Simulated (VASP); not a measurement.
Crystal: BeS.

```
Be S
1.0
     0.00000    2.43431    2.43431
     2.43431    0.00000    2.43431
     2.43431    2.43431    0.00000
Be S
1 1
Cartesian
  0.0000 0.0000 0.0000
  1.2172 1.2172 1.2172
```

Base run:

```yaml
Program: VASP 6.6.1
Functional: PBE
Potentials_or_basis: VASP PAW PBE potentials, release 64 (Be, S)
Cutoff: 600 eV
k_mesh: 10 × 10 × 10
Occupations: gaussian, width 0.01 eV
Spin: no spin polarisation
```

Its results: band gap on the k mesh 3.14 eV, indirect (least direct gap 5.67 eV); pressure 0.5 GPa.

Problem. The run is repeated on the same cell with these changes: functional from PBE to r2SCAN; cutoff from 600 eV to 660 eV; k mesh from 10 × 10 × 10 to 4 × 4 × 4. What comes out?

Solution. Band gap on the k mesh 3.59 eV, indirect (least direct gap 6.25 eV); pressure 0.8 GPa.

Several settings changed at once, so the effect can't be laid on one alone.

Caveats: some runs use coarse meshes; the PAW data sets were made with another functional, which shifts forces and pressure a little (some runs).

A k mesh can miss the band edges.

Wall-clock times with 2 atoms in the input: PBE single point, 29 s; r2SCAN single point, 41 s. They ran on one MPI rank of AMD EPYC 7R13. Launch command: `mpirun -np 1 vasp_std > vasp.out`. The times give a sense of scale, and aren't a controlled comparison. The hosts were shared, so the times are rough.
